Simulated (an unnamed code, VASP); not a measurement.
## One calculation of NiGeO2F2, two programs

File INCAR:

```
SYSTEM = NiGeO2F2
PREC = Accurate ; ENCUT = 600
EDIFF = 1E-6 ; ISMEAR = -1
SIGMA = 0.1 ; LREAL = .False.
LASPH = .True. ; NELM = 200
ALGO = Normal ; ISIF = 2
LWAVE = .False. ; LCHARG = .False.
ISPIN = 2 ; MAGMOM = 0 0 2 2 0 0 0 0 0 0 0 0
LORBIT = 11 ; LMAXMIX = 4
GGA = PS ; NBANDS = 66
ISYM = 0 ; GGA_COMPAT = .False.
KPAR = 4
```

KPOINTS

```
Automatic mesh
0
Gamma
  4 4 4
  0 0 0
```

Contents of POSCAR:

```
NiGeO2F2
1.0
    0.0000000000      4.7403753100      0.0000000000
    5.6921288800     -2.3701876600      0.0000000000
    1.2623512700      0.0000000000     -5.1020888500
Ge Ni F O
2 2 4 4
Direct
    0.1849700000      0.0000000000      0.7500000000
    0.8150300000      0.0000000000      0.2500000000
    0.5000000000      0.5000000000      0.0000000000
    0.0000000000      0.5000000000      0.5000000000
    0.7438000000      0.3928000000      0.8171000000
    0.3510000000      0.6072000000      0.6829000000
    0.2562000000      0.6072000000      0.1829000000
    0.6490000000      0.3928000000      0.3171000000
    0.1858000000      0.1958000000      0.0325000000
    0.9900000000      0.8042000000      0.4675000000
    0.8142000000      0.8042000000      0.9675000000
    0.0100000000      0.1958000000      0.5325000000
```

Input for the unnamed code:

```yaml
crystal:
  lattice:
    - [0.0, 4.74037531, 0.0]
    - [5.69212888, -2.37018766, 0.0]
    - [1.26235127, 0.0, -5.10208885]
  atoms:
    - { symbol: Ge, position: [0.18497, 0.0, 0.75], spin: 0.0 }
    - { symbol: Ge, position: [0.81503, 0.0, 0.25], spin: 0.0 }
    - { symbol: Ni, position: [0.5, 0.5, 0.0], spin: 2.0 }
    - { symbol: Ni, position: [0.0, 0.5, 0.5], spin: 2.0 }
    - { symbol: F, position: [0.7438, 0.3928, 0.8171], spin: 0.0 }
    - { symbol: F, position: [0.351, 0.6072, 0.6829], spin: 0.0 }
    - { symbol: F, position: [0.2562, 0.6072, 0.1829], spin: 0.0 }
    - { symbol: F, position: [0.649, 0.3928, 0.3171], spin: 0.0 }
    - { symbol: O, position: [0.1858, 0.1958, 0.0325], spin: 0.0 }
    - { symbol: O, position: [0.99, 0.8042, 0.4675], spin: 0.0 }
    - { symbol: O, position: [0.8142, 0.8042, 0.9675], spin: 0.0 }
    - { symbol: O, position: [0.01, 0.1958, 0.5325], spin: 0.0 }
  symmetry: { detect: false, time_reversal: true }
kpoints:
  mp_grid: { grid: [4, 4, 4], shift: [0, 0, 0] }
  band_path:
    path:
      - [0.0, 0.0, 0.0]
      - [0.59200041, -0.29600021, 0.0]
      - [0.40799959, -0.70399979, 0.0]
      - [0.0, -0.5, 0.0]
      - [0.0, 0.0, 0.0]
      - [0.0, -0.5, -0.5]
      - [0.45585983, -0.72792992, -0.5]
      - [0.54414017, -0.27207008, -0.5]
      - [0.0, 0.0, -0.5]
      - [0.0, 0.0, 0.0]
      - [0.5, -0.5, -0.5]
    npoints: 7
magnetization:
  spin_polarized: true
scf:
  occupations: { method: fermi_dirac }
  lower_state_search: "off"
  max_iter: 200
hamiltonian:
  pseudopotentials: { kind: paw }
  xc: pbesol
basis:
  ecutwfc: 420
  fft_grid_basis: typed
output:
  forces: true
  stress: true
  eigenvalues: true
  bader: true
  populations: true
  elf: true
  write_potential: true
  volumetric_format: npy
  dos:
    e_range: [-12, 8]
    de: 0.05
    projected: { site_lists: { F: [F], Ge: [Ge], Ni: [Ni], O: [O] } }
checkpoint:
  read: saved_state
```

Alike in both runs: task single point; functional PBEsol; k mesh 4 × 4 × 4; collinear spin.

|  | VASP | unnamed code |
| --- | --- | --- |
| version | VASP 6.6.1 | unnamed code |
| potentials or method | VASP PAW PBE potentials, release 64 (Ge_d, Ni, F, O), cutoff 600 eV | PAW plane waves |
| occupations | fermi-dirac, width 0.1 eV | fermi-dirac |
| valence electrons in the cell | 100 | 116 |

The unnamed code gave:

| Item | Value |
| --- | --- |
| pressure (GPa) | -4.4 |
| traceless stress, the component that is largest in VASP (GPa) | 3.06 |
| rms of the force components (eV/Å) | 0.646 |
| net moment per atom (μB) | 0.00 |
| size of the moment on the site where the two differ most (μB) | 0.76 |

Task: Estimate VASP's values.

Result: Pressure (GPa): -4.7; traceless stress, the component that is largest in VASP (GPa): 3.38; rms of the force components (eV/Å): 0.657; net moment per atom (μB): 0.13; size of the moment on the site where the two differ most (μB): 0.69.

The net moments are unlike, so the other rows may belong to different states. VASP's potentials were made for PBE, not for PBEsol. Site moments also hang on the region over which each program counts them. Atom by atom the forces differ by 0.049 eV/Å (rms over components). VASP's potentials hold 100 valence electrons a cell and the unnamed code's 116, so a difference there can come from the potentials and not from the codes. The unnamed code's warnings: seeded moment not kept.

The k mesh is coarse, so the values compare programs but aren't converged.
